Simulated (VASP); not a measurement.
Be3CdSe4:

```
Be Cd Se
1.0
     3.77000    0.00000    0.00000
     0.00000    3.77000    0.00000
     0.00000    0.00000   10.66000
Be Cd Se
3 1 4
Direct
  0.50000 0.50000 0.26000
  0.50000 0.50000 0.74000
  0.00000 0.00000 0.50000
  0.00000 0.00000 0.00000
  0.50000 0.00000 0.38000
  0.00000 0.50000 0.62000
  0.50000 0.00000 0.86000
  0.00000 0.50000 0.14000
```

| Item | Value |
| --- | --- |
| Program | VASP 6.6.1 |
| Task | relaxation of cell and atoms |
| Functional | PBE |
| Potentials or basis | VASP PAW PBE potentials, release 64 (Be, Cd, Se) |
| Cutoff | 600 eV |
| k mesh | 3 × 3 × 1 |
| Occupations | gaussian, width 0.15 eV |
| Spin | no spin polarisation |

At the start: pressure 7.6 GPa; volume 18.94 Å³/atom.

Problem. How do energy, volume and symmetry change on relaxing?

Solution. Over 8 steps the energy falls by 124.9 meV/atom and the volume is 20.07 Å³/atom (+6.0 %); space group P-4m2 (No. 115, to 0.1 Å) before and after.

Step by step:
```
step  energy change (eV)  largest force (eV/Å)  pressure (GPa)  volume (Å³)
   1              0.0000                3.2027            7.56       151.51
   2             -0.7212                0.5323           -3.20       171.96
   3             -0.7447                0.8171           -1.91       168.43
   4             -0.8640                0.5057           -0.75       164.38
   5             -0.9123                0.5675            0.84       159.81
   6             -0.9618                0.3423            0.28       160.84
   7             -0.9900                0.2548           -0.45       162.38
   8             -0.9994                0.0486            0.29       160.58
```

Final structure:
```cif
data_structure
_symmetry_space_group_name_H-M 'P 1'
_symmetry_Int_Tables_number 1
_cell_length_a 3.8353
_cell_length_b 3.8353
_cell_length_c 10.9171
_cell_angle_alpha 90.000
_cell_angle_beta 90.000
_cell_angle_gamma 90.000
_cell_volume 160.58
loop_
_atom_site_label
_atom_site_type_symbol
_atom_site_fract_x
_atom_site_fract_y
_atom_site_fract_z
_atom_site_occupancy
Be1 Be 0.50000 0.50000 0.27483 1
Be2 Be 0.50000 0.50000 0.72517 1
Be3 Be 0.00000 0.00000 0.50000 1
Cd1 Cd 0.00000 0.00000 0.00000 1
Se1 Se 0.50000 0.00000 0.38740 1
Se2 Se 0.00000 0.50000 0.61260 1
Se3 Se 0.50000 0.00000 0.83395 1
Se4 Se 0.00000 0.50000 0.16606 1
```

Caveat: the k points lie up to 0.58 Å⁻¹ apart in the final cell; the relaxation stopped at a loose force limit of 0.08 eV/Å, so its end isn't a converged minimum.

The PBE cell relaxation behind this (8 atoms in its input) needed 3.3 min on one MPI rank of Intel Xeon Platinum 8259CL (Skylake/Cascade Lake). The command was `mpirun -np 1 vasp_std > vasp.out`. The host was shared, so the time is rough.
